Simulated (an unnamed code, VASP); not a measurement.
# Zn: VASP beside the unnamed code

```
Zn
1.0
     0.00000    5.41296    0.00000
    -4.68776   -2.70648    0.00000
     0.00000    0.00000   24.78000
Zn
12
Direct
  0.16667 0.33333 0.28249
  0.16667 0.83333 0.28249
  0.66667 0.33333 0.28249
  0.66667 0.83333 0.28249
  0.33237 0.66814 0.37641
  0.33333 0.16667 0.37690
  0.83186 0.66422 0.37641
  0.83578 0.16763 0.37641
  0.16352 0.33036 0.47156
  0.16964 0.83316 0.47156
  0.66684 0.33648 0.47156
  0.66667 0.83333 0.46770
```

Alike in both runs: task single point; functional PBEsol; dispersion D4; k mesh 9 × 9 × 1; occupations methfessel-paxton of order 1, width 0.1 eV; no spin polarisation.

|  | VASP | unnamed code |
| --- | --- | --- |
| version | VASP 6.6.1 | unnamed code |
| potentials or method | VASP PAW PBE potentials, release 64 (Zn) | scalar-relativistic, plane waves, PAW |
| plane-wave cutoff (eV) | 400 | 420 |
| valence electrons in the cell | 144 | 144 |

|  | VASP | unnamed code | unnamed code less VASP |
| --- | --- | --- | --- |
| gap on the k mesh at the Fermi level (eV) | none | none | - |
| rms of the force components (eV/Å) | 0.027 | 0.030 | +0.0028 |

VASP's potentials were made for PBE, not for PBEsol, and the unnamed code warns of the same on its side. Atom by atom the forces differ by 0.006 eV/Å (rms over components). A gap of «none» marks a metal or a gap that the smearing closes. The unnamed code's warnings: xc potential rough in thin density.

Run times:

|  | VASP | unnamed code |
| --- | --- | --- |
| wall time | not given | 24 s |
| run on | 1 core | 4 threads |
| processor | Intel Xeon 8259CL | Intel Xeon 6975P-C (Granite Rapids) |
| launch command | `mpirun -np 1 vasp_std > vasp.out` | `dft run input.yaml --threads 4 --pin off --max-ram 12288MiB --backend cpu --events-out ev --progress --plain --runs-dir out` |

Each time is that of a single run on a shared host, so it is rough. A run may also have computed things that aren't shown. The unnamed code was a development build. These times show the scale of the cost.
